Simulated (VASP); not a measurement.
Write the native input for VASP 6.6.1 that does the following.

```
Task                   : single point
Functional             : PBE
Potentials or basis    : VASP PAW PBE potentials, release 64 (Mn_pv)
Cutoff                 : 520 eV
k mesh                 : 19 × 19 × 19
Occupations            : fermi-dirac, width 0.0612256 eV
Spin                   : no spin polarisation
Dipole correction      : no
Further INCAR settings : ALGO = Normal; EDIFF = 1e-07; NBANDS = 12
```

The structure of Mn lies in POSCAR:

```
Mn
1.0
   -1.3634888417      1.3634888417      1.3634888417
    1.3634888417     -1.3634888417      1.3634888417
    1.3634888417      1.3634888417     -1.3634888417
Mn
1
Direct
    0.0000000000      0.0000000000      0.0000000000
```

The input as run:

INCAR

```
SYSTEM = Mn
PREC = Accurate
ENCUT = 520
EDIFF = 1E-7
ISMEAR = -1
SIGMA = 0.06122561905347299
LREAL = .False.
LASPH = .True.
NELM = 100
ALGO = Normal
ISIF = 2
LWAVE = .False.
LCHARG = .False.
GGA = PE
NBANDS = 12
```

KPOINTS

```
Automatic mesh
0
Gamma
  19 19 19
  0 0 0
```

Potentials or basis: VASP PAW PBE potentials, release 64 (Mn_pv).

Command:

```bash
$ cat potpaw_PBE.64/Mn_pv/POTCAR > POTCAR
$ mpirun -np 1 vasp_std > vasp.out
```

It gave:

```
Pressure : 19.6 GPa
```

Caveat: the run has no spin polarisation.

Wall time 16 s on 1 thread of Intel Xeon 6975P-C (shared host), peak memory 0.14 GiB.
